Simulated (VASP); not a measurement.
# Al11O15 in VASP: single point with PBE

Aim: the single point of Al11O15 with PBE.

All numbers are computed with VASP 6.6.1; they aren't measurements. Logs are shortened: lines on timing, memory, paths and dates and some standing lists are left out, and cuts for length are marked.

### 1 The cell of the first run

The cell holds a slab with vacuum, 26 atoms: a = 4.811 Å, b = 4.811 Å, c = 31.771 Å, α = 90.00°, β = 90.00°, γ = 120.00°.

### 2 Single point, PBE

Contents of INCAR:

```
SYSTEM = Al11O15
  PREC = Accurate
  ENCUT = 520
  EDIFF = 1E-6
  ISMEAR = 0
  SIGMA = 0.05
  LREAL = .FALSE.
  LASPH = .TRUE.
  NELM = 120
  ALGO = Normal
  ISIF = 2
  LWAVE = .FALSE.
  LCHARG = .FALSE.
  LDIPOL = .TRUE.
  IDIPOL = 3
  DIPOL = 0.5 0.5 0.364
  GGA = PE
  NBANDS = 80
  GGA_COMPAT = .FALSE.
  NELMDL = -8
```

Contents of KPOINTS:

```
Automatic mesh
0
G
  9 9 1
  0 0 0
```

Contents of POSCAR:

```
Al11O15
1.0
    4.8111002956      0.0000000000      0.0000000000
   -2.4055501478      4.1665350762      0.0000000000
    0.0000000000      0.0000000000     31.7711709837
Al O
11 15
Direct
    0.3333333333      0.6666666667      0.2158671198
    1.0000000000      0.0000000000      0.2466944026
    0.6666666667      0.3333333333      0.2552049909
    0.3333333333      0.6666666667      0.3153527577
    0.0000000000      0.0000000000      0.3296052136
    0.6666666667      0.3333333333      0.3830895151
    0.3333333333      0.6666666667      0.3991288094
    0.0000000000      0.0000000000      0.4514805892
    0.6666666667      0.3333333333      0.4680030105
    0.3333333333      0.6666666667      0.5236155842
    0.0000000000      0.0000000000      0.5347862245
    0.6819659828      0.0251008908      0.2190824195
    0.9748991092      0.6568650920      0.2190824195
    0.3431349080      0.3180340172      0.2190824195
    1.0011931621      0.3117752891      0.2872973809
    0.6882247109      0.6894178729      0.2872973809
    0.3105821271     -0.0011931621      0.2872973809
    0.3318847886      0.3594359391      0.3566959434
    0.6405640609      0.9724488495      0.3566959434
    0.0275511505      0.6681152114      0.3566959434
    0.6664150253      0.6390162944      0.4254438212
    0.3609837056      0.0273987309      0.4254438212
    0.9726012691      0.3335849747      0.4254438212
   -0.0008362443      0.6925943252      0.4944129026
    0.3074056748      0.3065694305      0.4944129026
    0.6934305695      0.0008362443      0.4944129026
```

Potentials or basis: VASP PAW PBE potentials, release 64 (Al, O).

Launch:

```sh
$ cat potpaw_PBE.64/Al/POTCAR potpaw_PBE.64/O/POTCAR > POTCAR
$ mpirun -np 1 vasp_std > vasp.out
```

OUTCAR:

```text
SYSTEM = Al11O15
   PREC = Accurate
   ENCUT = 520
   EDIFF = 1E-6
   ISMEAR = 0
   LREAL = .FALSE.
   LASPH = .TRUE.
   NELM = 120
   ISIF = 2
   GGA = PE
   NELMDL = -8

 ion  position               nearest neighbor table
   1  0.333  0.667  0.216-  13 1.70  12 1.70  14 1.70   2 2.95   2 2.95   2 2.95   3 3.05   3 3.05
                             3 3.05   4 3.16
   2  0.000  0.000  0.247-  12 1.82  14 1.82  13 1.82  15 1.98  16 1.98  17 1.98   5 2.63   3 2.79
                             3 2.79   3 2.79   1 2.95   1 2.95   1 2.95
   3  0.667  0.333  0.255-  12 1.91  13 1.91  14 1.91  15 1.95  17 1.95  16 1.95   2 2.79   2 2.79
                             2 2.79   1 3.05   1 3.05   1 3.05
   4  0.333  0.667  0.315-  17 1.88  15 1.88  16 1.88  20 1.97  19 1.97  18 1.97   7 2.66   5 2.81
                             5 2.81   5 2.81   1 3.16
   5  0.000  0.000  0.330-  19 1.88  20 1.88  18 1.88  15 2.01  16 2.01  17 2.01   2 2.63   4 2.81
                             4 2.81   4 2.81   6 3.26   6 3.26   6 3.26
   6  0.667  0.333  0.383-  19 1.87  20 1.87  18 1.87  23 1.99  22 1.99  21 1.99   9 2.70   7 2.82
                             7 2.82   7 2.82   5 3.26   5 3.26   5 3.26
   7  0.333  0.667  0.399-  22 1.87  23 1.87  21 1.87  20 2.00  19 2.00  18 2.00   4 2.66   6 2.82
                             6 2.82   6 2.82   8 3.24   8 3.24   8 3.24
   8  0.000  0.000  0.451-  22 1.87  23 1.87  21 1.87  26 2.01  25 2.01  24 2.01  11 2.65   9 2.83
                             9 2.83   9 2.83   7 3.24   7 3.24   7 3.24
   9  0.667  0.333  0.468-  26 1.87  24 1.87  25 1.87  23 2.00  22 2.00  21 2.00   6 2.70   8 2.83
                             8 2.83   8 2.83  10 3.29  10 3.29  10 3.29
  10  0.333  0.667  0.524-  24 1.91  26 1.91  25 1.91  11 2.80  11 2.80  11 2.80   9 3.29   9 3.29
                             9 3.29
  11  0.000  0.000  0.535-  26 1.96  25 1.96  24 1.96   8 2.65  10 2.80  10 2.80  10 2.80
  12  0.682  0.025  0.219-   1 1.70   2 1.82   3 1.91
  13  0.975  0.657  0.219-   1 1.70   2 1.82   3 1.91
  14  0.343  0.318  0.219-   1 1.70   2 1.82   3 1.91
  15  0.001  0.312  0.287-   4 1.88   3 1.95   2 1.98   5 2.01
  16  0.688  0.689  0.287-   4 1.88   3 1.95   2 1.98   5 2.01
  17  0.311  0.999  0.287-   4 1.88   3 1.95   2 1.98   5 2.01
  18  0.332  0.359  0.357-   6 1.87   5 1.88   4 1.97   7 2.00
  19  0.641  0.972  0.357-   6 1.87   5 1.88   4 1.97   7 2.00
  20  0.028  0.668  0.357-   6 1.87   5 1.88   4 1.97   7 2.00
  21  0.666  0.639  0.425-   8 1.87   7 1.87   6 1.99   9 2.00
  22  0.361  0.027  0.425-   8 1.87   7 1.87   6 1.99   9 2.00
  23  0.973  0.334  0.425-   8 1.87   7 1.87   6 1.99   9 2.00
  24  0.999  0.693  0.494-   9 1.87  10 1.91  11 1.96   8 2.01
  25  0.307  0.307  0.494-   9 1.87  10 1.91  11 1.96   8 2.01
  26  0.693  0.001  0.494-   9 1.87  10 1.91  11 1.96   8 2.01

  LATTYP: Found a hexagonal cell.
 ALAT       =     4.8111002956
 C/A-ratio  =     6.6037224401

  Lattice vectors:

 A1 = (   4.8111002956,   0.0000000000,   0.0000000000)
 A2 = (  -2.4055501478,   4.1665350762,   0.0000000000)
 A3 = (   0.0000000000,   0.0000000000,  31.7711709837)

Analysis of symmetry for initial positions (statically):
=====================================================================
 Subroutine PRICEL returns:
 Original cell was already a primitive cell.

 Routine SETGRP: Setting up the symmetry group for a
 hexagonal supercell.

 Subroutine GETGRP returns: Found  3 space group operations
 (whereof  3 operations were pure point group operations)
 out of a pool of 24 trial point group operations.

The static configuration has the point symmetry C_3 .

Analysis of symmetry for dynamics (positions and initial velocities):
=====================================================================
 Subroutine PRICEL returns:
 Original cell was already a primitive cell.

 Routine SETGRP: Setting up the symmetry group for a
 hexagonal supercell.

 Subroutine GETGRP returns: Found  3 space group operations
 (whereof  3 operations were pure point group operations)
 out of a pool of 24 trial point group operations.

The dynamic configuration has the point symmetry C_3 .

 Subroutine INISYM returns: Found  3 space group operations
 (whereof  3 operations are pure point group operations),
 and found     1 'primitive' translations

----------------------------------------------------------------------------------------

                                     Primitive cell

  volume of cell :     636.8728

  direct lattice vectors                    reciprocal lattice vectors
     4.811100296  0.000000000  0.000000000     0.207852661  0.120003790  0.000000000
    -2.405550148  4.166535076  0.000000000     0.000000000  0.240007580  0.000000000
     0.000000000  0.000000000 31.771170984     0.000000000  0.000000000  0.031475075

  length of vectors
     4.811100296  4.811100296 31.771170984     0.240007580  0.240007580  0.031475075

  position of ions in fractional coordinates (direct lattice)
     0.333333333  0.666666667  0.215867120
     0.000000000  0.000000000  0.246694403
     0.666666667  0.333333333  0.255204991
     0.333333333  0.666666667  0.315352758
     0.000000000  0.000000000  0.329605214
[... 62 lines left out ...]
     0.023094740  0.013333754  0.000000000     0.111111111  0.000000000  0.000000000
     0.000000000  0.026667509  0.000000000     0.000000000  0.111111111  0.000000000
     0.000000000  0.000000000  0.031475075     0.000000000  0.000000000  1.000000000

  Length of vectors
     0.026667509  0.026667509  0.031475075

  Shift w.r.t. Gamma in fractional coordinates (k-lattice)
     0.000000000  0.000000000  0.000000000

 Subroutine IBZKPT returns following result:
 ===========================================

 Found     15 irreducible k-points:

 Following reciprocal coordinates:
            Coordinates               Weight
  0.000000  0.000000  0.000000      1.000000
  0.111111 -0.000000  0.000000      6.000000
  0.222222 -0.000000  0.000000      6.000000
  0.333333  0.000000  0.000000      6.000000
  0.444444 -0.000000  0.000000      6.000000
  0.111111  0.111111  0.000000      6.000000
  0.222222  0.111111  0.000000      6.000000
 -0.222222  0.333333  0.000000      6.000000
  0.333333  0.111111  0.000000      6.000000
 -0.333333  0.444444  0.000000      6.000000
  0.444444  0.111111  0.000000      6.000000
  0.222222  0.222222  0.000000      6.000000
  0.333333  0.222222  0.000000      6.000000
 -0.333333 -0.444444  0.000000      6.000000
  0.333333  0.333333  0.000000      2.000000
   k-points           NKPTS =     15   k-points in BZ     NKDIM =     15   number of bands    NBANDS=     80
   number of dos      NEDOS =    301   number of ions     NIONS =     26
   total plane-waves  NPLWV = 311040
   dimension x,y,z NGX =    36 NGY =   36 NGZ =  240
   dimension x,y,z NGXF=    72 NGYF=   72 NGZF=  480
   ions per type =              11  15
   NGX,Y,Z   is equivalent  to a cutoff of  12.44, 12.44, 12.56 a.u.
   NGXF,Y,Z  is equivalent  to a cutoff of  24.88, 24.88, 25.12 a.u.
 SYSTEM =  Al11O15
   PREC   = accura    normal or accurate (medium, high low for compatibility)
   ISTART =      0    job   : 0-new  1-cont  2-samecut
   ICHARG =      2    charge: 1-file 2-atom 10-const
   ISPIN  =      1    spin polarized calculation?
   LNONCOLLINEAR =      F non collinear calculations
   LSORBIT =      F    spin-orbit coupling
   LASPH  =      T    aspherical Exc in radial PAW
   ENCUT  =  520.0 eV  38.22 Ry    6.18 a.u.   8.95  8.95 59.07*2*pi/ulx,y,z
   NELM   =    120;   NELMIN=  2; NELMDL= -8     # of ELM steps
   EDIFF  = 0.1E-05   stopping-criterion for ELM
   LREAL  =      F    real-space projection
   EDIFFG = 0.1E-04   stopping-criterion for IOM
   NSW    =      0    number of steps for IOM
   IBRION =     -1    ionic relax: 0-MD 1-quasi-New 2-CG
   NFREE  =      0    steps in history (QN), initial steepest desc. (CG)
   ISIF   =      2    stress and relaxation
   ISYM   =      2    0-nonsym 1-usesym 2-fastsym
   POTIM  = 0.5000    time-step for ionic-motion
   TEBEG  =    0.0;   TEEND  =   0.0 temperature during run
   PSTRESS=    0.0 pullay stress
   NELECT =     123.0000    total number of electrons
   NUPDOWN=      -1.0000    fix difference up-down
   EMIN   =  10.00;   EMAX   =-10.00  energy-range for DOS
   EFERMI =   0.00;   METHOD = LEGACY
   ISMEAR =     0;   SIGMA  =   0.05  broadening in eV -4-tet -1-fermi 0-gaus
   EFERMI_NEDOS =   21; number of points for ismear=-14 and -15
   IALGO  =     38    algorithm
   IMIX   =      4    mixing-type and parameters
     AMIX     =   0.40;   BMIX     =  1.00
     AMIX_MAG =   1.60;   BMIX_MAG =  1.00
  volume/ion in A,a.u.               =      24.50       165.30
  Fermi-wavevector in a.u.,A,eV,Ry     =   0.946293  1.788235 12.183616  0.895471
  Thomas-Fermi vector in A             =   2.074277
   LORBIT       =      0    0 simple, 1 ext, 2 COOP (PROOUT), +10 PAW based schemes
   GGA     = PE    functional components
   LHFCALC =     F    Hartree Fock is set to
   AEXX    =    0.0000 exact exchange contribution
   IVDW    =     0    specifies the selected vdW correction
   LEPSILON=     F    determine dielectric tensor
   LRPA    =     F    only Hartree local field effects (RPA)
 non-spin polarized calculation
 Gauss-broadening in eV      SIGMA  =   0.05
  energy-cutoff  :      520.00
  volume of cell :      636.87
 maximum number of plane-waves:     17200
   NGX = 17   NGY = 17   NGZ =119

 dipolmoment           0.000000      0.000000     -0.039639 electrons x Angstroem

 number of electron     122.9999999 magnetization

 dipolmoment           0.000000      0.000000      0.267642 electrons x Angstroem

 Free energy of the ion-electron system (eV)
  ---------------------------------------------------
  ext. energy  EPLUGINS =         0.00000000
  ---------------------------------------------------
  free energy    TOTEN  =      -185.87206448 eV

  energy without entropy =     -185.86990241  energy(sigma->0) =     -185.87098344

 E-fermi :   1.0632     XC(G=0):  -4.7702

 val. band max:        0.9683304682   @ k =   0.3333   0.1111   0.0000
 cond. band min:       1.0699805200   @ k =   0.2222   0.2222   0.0000
 fundamental gap:      0.1016500517
 Fermi energy:         1.0631783738

 k-point     1 :       0.0000    0.0000    0.0000
  band No.  band energies     occupation
      1     -21.6868      2.00000
      2     -21.2929      2.00000
      3     -20.7847      2.00000
      4     -20.1385      2.00000
      5     -19.6362      2.00000
      6     -19.3458      2.00000
[... 1129 lines left out ...]
     72       6.6493      0.00000
     73       6.8075      0.00000
 [bands above 73 left out]

------------------------ aborting loop because EDIFF is reached ----------------------------------------

 vacuum level on the upper side and lower side of the slab       (xc-potential included)         1.044        -1.350

  FORCE on cell =-STRESS in cart. coord.  units (eV):
  Direction    XX          YY          ZZ          XY          YZ          ZX
  --------------------------------------------------------------------------------------
  -------------------------------------------------------------------------------------
  Total        4.9596032      4.9596032      1.4839377     -0.0000001      0.0000000      0.0000000
  in kB       12.4768467     12.4768467      3.7331340     -0.0000002      0.0000000      0.0000000
  external PRESSURE =       9.5622758 kB  Pullay stress =       0.0000000 kB

 VOLUME and BASIS-vectors are now :
 -----------------------------------------------------------------------------
  energy-cutoff  :      520.00
  volume of cell :      636.87
      direct lattice vectors                 reciprocal lattice vectors
     4.811100296  0.000000000  0.000000000     0.207852661  0.120003790  0.000000000
    -2.405550148  4.166535076  0.000000000     0.000000000  0.240007580  0.000000000
     0.000000000  0.000000000 31.771170984     0.000000000  0.000000000  0.031475075

 POSITION                                       TOTAL-FORCE (eV/Angst)
 -----------------------------------------------------------------------------------
     -0.00000      2.77769      6.85835         0.000000     -0.000000     -0.038659
      0.00000      0.00000      7.83777         0.000000     -0.000000     -0.026595
      2.40555      1.38885      8.10816         0.000000      0.000000     -0.022642
     -0.00000      2.77769     10.01913         0.000000      0.000000     -0.003296
      0.00000      0.00000     10.47194         0.000000      0.000000     -0.000654
      2.40555      1.38885     12.17120         0.000000      0.000000     -0.018167
[... 18 lines left out ...]
      0.74149      1.27733     15.70808         0.225907      0.003663     -0.290115
      3.33415      0.00348     15.70808        -0.116125      0.193810     -0.290115
 -----------------------------------------------------------------------------------
    total drift:                               -0.000001      0.000001      0.004416

  FREE ENERGIE OF THE ION-ELECTRON SYSTEM (eV)
  ---------------------------------------------------
  free  energy   TOTEN  =      -185.8720644805 eV

  energy  without entropy=     -185.8699024062  energy(sigma->0) =     -185.87098344

 vacuum level on the upper side and lower side of the slab         6.105         3.681
```

It took 67 min on 1 thread of Intel Xeon 8259CL, shared host; peak memory 0.97 GiB.

Results:

| Item | Value |
| --- | --- |
| Free energy | -185.8721 eV |
| Largest force | 1.018 eV/Å |
| Band gap on the k mesh | zero (an odd number of electrons rules out a gap without spin polarisation) |

Forces on the atoms (eV/Å):
```
Al   0.000  0.000 -0.039
Al   0.000  0.000 -0.027
Al   0.000  0.000 -0.023
Al   0.000  0.000 -0.003
Al   0.000  0.000 -0.001
Al   0.000  0.000 -0.018
Al   0.000  0.000 -0.004
Al   0.000  0.000 -0.056
Al   0.000  0.000 -0.093
Al   0.000  0.000  0.073
Al   0.000  0.000  1.018
O    0.003  0.011  0.020
O   -0.011 -0.003  0.020
O    0.008 -0.008  0.020
O   -0.001 -0.001  0.004
O    0.001 -0.001  0.004
O    0.000  0.002  0.004
O    0.003  0.001  0.001
O   -0.003  0.002  0.001
O   -0.001 -0.003  0.001
O   -0.012  0.007 -0.010
O    0.000 -0.014 -0.010
O    0.012  0.007 -0.010
O   -0.110 -0.197 -0.290
O    0.226  0.004 -0.290
O   -0.116  0.194 -0.290
```

Caveat: an odd number of electrons without spin polarisation forces a metal; a magnetic or distorted state may lie lower.
